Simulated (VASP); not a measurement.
# Fe (Im-3m) in VASP: a series of runs, part 2 of 2

VASP 6.6.1.

### Step 4. Single point, r2SCAN (13.22 Å³/atom)

This run uses another cell than the first one, of 13.22 Å³/atom.

The input, POSCAR:

```
Fe
1.0
   -1.4895802066      1.4895802066      1.4895802066
    1.4895802066     -1.4895802066      1.4895802066
    1.4895802066      1.4895802066     -1.4895802066
Fe
1
Direct
    0.0000000000      0.0000000000      0.0000000000
```

The input, INCAR.step1:

```
SYSTEM = Fe
ALGO     = Normal         ! electronic algorithm
EDIFF    = 1E-5           ! SCF threshold, eV
ENCUT    = 660            ! plane-wave cutoff, eV
GGA      = PE             ! functional
GGA_COMPAT= .FALSE.      
ISMEAR   = -1             ! smearing method
LASPH    = .TRUE.         ! aspherical terms in the spheres
LCHARG   = .FALSE.        ! write CHGCAR
LREAL    = .FALSE.        ! projectors in reciprocal space
LWAVE    = .TRUE.         ! write WAVECAR
NBANDS   = 10             ! bands
NELM     = 120            ! most SCF steps
PREC     = Accurate       ! precision mode
SIGMA    = 0.05           ! smearing width, eV
```

The input, INCAR.step2:

```
SYSTEM = Fe
ALGO     = Normal         ! electronic algorithm
EDIFF    = 1E-6           ! SCF threshold, eV
ENCUT    = 660            ! plane-wave cutoff, eV
GGA_COMPAT= .FALSE.      
ISIF     = 2              ! what is computed and relaxed
ISMEAR   = -1             ! smearing method
ISTART   = 1            
LASPH    = .TRUE.         ! aspherical terms in the spheres
LCHARG   = .TRUE.         ! write CHGCAR
LELF     = .TRUE.         ! ELF
LMIXTAU  = .TRUE.       
LREAL    = .FALSE.        ! projectors in reciprocal space
LVHAR    = .TRUE.       
LWAVE    = .FALSE.        ! write WAVECAR
METAGGA  = R2SCAN         ! meta-GGA
NBANDS   = 10             ! bands
NELM     = 120            ! most SCF steps
PREC     = Accurate       ! precision mode
SIGMA    = 0.05           ! smearing width, eV
```

The input, KPOINTS:

```
k-points
0
G
  14 14 14
  0 0 0
```

Run with:

```sh
$ cat potpaw_PBE.64/Fe/POTCAR > POTCAR
$ cp INCAR.step1 INCAR
$ mpirun -np 1 vasp_std > vasp.out
$ cp INCAR.step2 INCAR
$ mpirun -np 1 vasp_std > vasp.out
```

Wall time 88 s (1 thread of Intel Xeon 8481C, shared host); peak memory 0.16 GiB.

The run converged. Its results:

```
Free energy            : -12.7950 eV
Pressure               : -42.4 GPa
Band gap on the k mesh : zero (bands 4 and 5 overlap by 1.34 eV)
```

Levels at points of the mesh, in eV from the Fermi level:
```tsv
k point	band 1	band 2	band 3	band 4	band 5	band 6	band 7	band 8	band 9
(0.00, 0.00, 0.00)	-8.03	-1.43	-1.43	-1.43	0.04	0.04	24.47	24.47	24.47
(0.50, 0.00, 0.00)	-3.87	-2.39	-0.05	0.20	0.41	0.86	6.80	17.86	19.14
(0.50, 0.50, 0.50)	-3.41	-3.41	0.63	0.63	0.63	9.39	9.39	9.39	14.77
```

Caveat: the cell stands under tension; the PAW data sets were made with another functional, which shifts forces and pressure a little; the run has no spin polarisation. Spin polarisation is off, so any magnetic state and its effect on volume and gap are missing.

### Step 5. Single point, r2SCAN (9.61 Å³/atom)

This run uses another cell than the first one, of 9.61 Å³/atom.

The input, POSCAR:

```
Fe
1.0
   -1.3395625374      1.3395625374      1.3395625374
    1.3395625374     -1.3395625374      1.3395625374
    1.3395625374      1.3395625374     -1.3395625374
Fe
1
Direct
    0.0000000000      0.0000000000      0.0000000000
```

The input, INCAR.step1:

```
SYSTEM = Fe
PREC = Accurate
ENCUT = 660
ISMEAR = -1
SIGMA = 0.05
LREAL = .False.
LASPH = .True.
NELM = 120
NBANDS = 10
GGA = PE
ALGO = Normal
EDIFF = 1E-5
LWAVE = .True.
LCHARG = .False.
GGA_COMPAT = .False.
```

The input, INCAR.step2:

```
SYSTEM = Fe
PREC = Accurate
ENCUT = 660
EDIFF = 1E-6
ISMEAR = -1
SIGMA = 0.05
LREAL = .False.
LASPH = .True.
NELM = 120
ALGO = Normal
ISIF = 2
LWAVE = .False.
LCHARG = .False.
METAGGA = R2SCAN
LMIXTAU = .True.
NBANDS = 10
ISTART = 1
GGA_COMPAT = .False.
```

The input, KPOINTS:

```
Automatic mesh
0
Gamma
  14 14 14
  0 0 0
```

Run with:

```sh
$ cat potpaw_PBE.64/Fe/POTCAR > POTCAR
$ cp INCAR.step1 INCAR
$ mpirun -np 1 vasp_std > vasp.out
$ cp INCAR.step2 INCAR
$ mpirun -np 1 vasp_std > vasp.out
```

Run time: 83 s. Hardware: 1 thread of Intel Xeon 8481C, shared host; peak memory 0.14 GiB.

Results (log left out):

```yaml
Free_energy: -13.2817 eV
Pressure: 18.8 GPa
Band_gap_on_the_k_mesh: zero (bands 4 and 5 overlap by 2.21 eV)
```

Levels at points of the mesh, in eV from the Fermi level:
```csv
k point,band 2,band 3,band 4,band 5,band 6,band 7
"(0.00, 0.00, 0.00)",-2.19,-2.19,-2.19,-0.02,-0.02,27.76
"(0.50, 0.00, 0.00)",-3.72,-0.07,0.29,0.38,1.47,9.76
"(0.50, 0.50, 0.50)",-5.51,1.10,1.10,1.10,11.79,11.79
```

Caveat: the cell stands under pressure; the PAW data sets were made with another functional, which shifts forces and pressure a little; the run has no spin polarisation. Spin polarisation is off, so any magnetic state and its effect on volume and gap are missing.

### Step 6. Single point, r2SCAN (10.82 Å³/atom)

This run uses another cell than the first one, of 10.82 Å³/atom.

The input, POSCAR:

```
Fe
1.0
   -1.3932011820      1.3932011820      1.3932011820
    1.3932011820     -1.3932011820      1.3932011820
    1.3932011820      1.3932011820     -1.3932011820
Fe
1
Direct
    0.0000000000      0.0000000000      0.0000000000
```

The input, INCAR.step1:

```
SYSTEM = Fe
ALGO = Normal ; EDIFF = 1E-5
ENCUT = 660 ; GGA = PE
GGA_COMPAT = .FALSE. ; ISMEAR = -1
LASPH = .TRUE. ; LCHARG = .FALSE.
LREAL = .FALSE. ; LWAVE = .TRUE.
NBANDS = 10 ; NELM = 120
PREC = Accurate ; SIGMA = 0.05
```

The input, INCAR.step2:

```
SYSTEM = Fe
ALGO = Normal ; EDIFF = 1E-6
ENCUT = 660 ; GGA_COMPAT = .FALSE.
ISIF = 2 ; ISMEAR = -1
ISTART = 1 ; LASPH = .TRUE.
LCHARG = .FALSE. ; LMIXTAU = .TRUE.
LREAL = .FALSE. ; LWAVE = .FALSE.
METAGGA = R2SCAN ; NBANDS = 10
NELM = 120 ; PREC = Accurate
SIGMA = 0.05
```

The input, KPOINTS:

```
k-points
0
G
  14 14 14
  0 0 0
```

Potentials or basis: VASP PAW PBE potentials, release 64 (Fe).

Run with:

```sh
$ cat potpaw_PBE.64/Fe/POTCAR > POTCAR
$ cp INCAR.step1 INCAR
$ mpirun -np 1 vasp_std > vasp.out
$ cp INCAR.step2 INCAR
$ mpirun -np 1 vasp_std > vasp.out
```

Wall time 50 s (1 thread of Intel Xeon (Emerald Rapids), shared host); peak memory 0.13 GiB.

It converged, with:

* Free energy: -13.2785 eV
* Pressure: -16.0 GPa
* Band gap on the k mesh: zero (bands 4 and 5 overlap by 1.81 eV)

Levels at points of the mesh, in eV from the Fermi level:
```
           k point  band 2  band 3  band 4  band 5  band 6  band 7
(0.00, 0.00, 0.00)   -1.87   -1.87   -1.87    0.01    0.01   26.53
(0.50, 0.00, 0.00)   -3.16   -0.06    0.25    0.35    1.21    8.54
(0.50, 0.50, 0.50)   -4.62    0.90    0.90    0.90   10.81   10.81
```

Caveat: the cell stands under tension; the PAW data sets were made with another functional, which shifts forces and pressure a little; the run has no spin polarisation. Spin polarisation is off, so any magnetic state and its effect on volume and gap are missing.

### Step 7. The runs side by side

```csv
cell,gap on the mesh (eV),pressure (GPa)
"a = 2.240 Å, angles 109.5°, 1 atom",none,69.2
"a = 2.641 Å, angles 109.5°, 1 atom",none,-45.5
"a = 2.580 Å, angles 109.5°, 1 atom",none,-42.4
"a = 2.320 Å, angles 109.5°, 1 atom",none,18.8
"a = 2.413 Å, angles 109.5°, 1 atom",none,-16.0
```

Alike in all rows: task single point; level r2SCAN; potentials or basis VASP PAW PBE potentials, release 64 (Fe); no spin polarisation; k mesh 14 × 14 × 14; cutoff (eV) 660; smearing fermi-dirac 0.05 eV.

Caveats: the PAW data sets were made with another functional, which shifts forces and pressure a little; the run has no spin polarisation; the cell stands under tension (at least some runs); the cell stands under pressure (at least some runs).

Total energies depend on the potentials used, so only differences within one code and one set of settings carry meaning.
